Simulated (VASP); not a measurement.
A run of VASP 6.6.1:

File INCAR:

```
SYSTEM = Li
ALGO = Normal
EDIFF = 1E-6
ENCUT = 750
GGA_COMPAT = .False.
ISIF = 2
ISMEAR = -1
LASPH = .True.
LCHARG = .True.
LELF = .True.
LREAL = .False.
LVHAR = .True.
LWAVE = .False.
NBANDS = 10
NELM = 120
PREC = Accurate
SIGMA = 0.1
```

Contents of KPOINTS:

```
k-points
0
Gamma
  15 15 15
  0 0 0
```

File POSCAR:

```
Li
1.0
    0.0000000000      1.9219411790      1.9219411790
    1.9219411790      0.0000000000      1.9219411790
    1.9219411790      1.9219411790      0.0000000000
Li
2
Direct
   -0.1250000000     -0.1250000000     -0.1250000000
    0.1250000000      0.1250000000      0.1250000000
```

Potentials or basis: VASP PAW LDA potentials, release 64 (Li_sv).

The run is started by

```console
$ cat potpaw_LDA.64/Li_sv/POTCAR > POTCAR
$ mpirun -np 1 vasp_std > vasp.out
```

Hardware: 1 thread of Intel Xeon 8481C, with other jobs on the host.

Estimate the wall time of this run.

It took 20 s on 1 thread of Intel Xeon 8481C, on a shared host, peak memory 0.13 GiB. Counts: scf iterations 10, k points 120.
